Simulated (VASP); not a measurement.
BP: G0W0 quasiparticle levels with LDA

Crystal: BP.

```
CELL_PARAMETERS angstrom
3.20394 0.00000 0.00000
-1.60197 2.77469 0.00000
0.00000 0.00000 8.46663
ATOMIC_POSITIONS crystal
B 0.33333 0.66667 0.25000
B 0.66667 0.33333 0.75000
P 0.66667 0.33333 0.25000
P 0.33333 0.66667 0.75000
```

- Program: VASP 6.6.1
- Task: G0W0 quasiparticle levels
- Functional: LDA
- Potentials or basis: VASP PAW LDA potentials, release 64 (B_GW, P_GW)
- Cutoff: 500 eV
- k mesh: 3 × 3 × 2
- Occupations: gaussian, width 0.01 eV
- Spin: no spin polarisation
- Dipole correction: no
- GW scheme: G0W0
- GW iterations: 1
- Cutoff of the response function: 100
- Frequency points: 48
- Empty bands: 30
- Further INCAR settings: ALGO = EVGW0; EDIFF = 1e-08; NBANDS = 38

```yaml
Quasiparticle_gap: 1.21 eV
Least_direct_quasiparticle_gap: 1.21 eV
Band_gap_of_the_starting_levels_on_the_mesh: 0.73 eV
Least_direct_gap_of_the_starting_levels_on_the_mesh: 0.73 eV
```

It took 3.4 min on 1 thread of Intel Xeon 8259CL (shared host), peak memory 0.88 GiB.

Caveat: the k points lie up to 0.75 Å⁻¹ apart; bands, screening cutoff and mesh are small and nothing is extrapolated, so the quasiparticle values aren't converged.
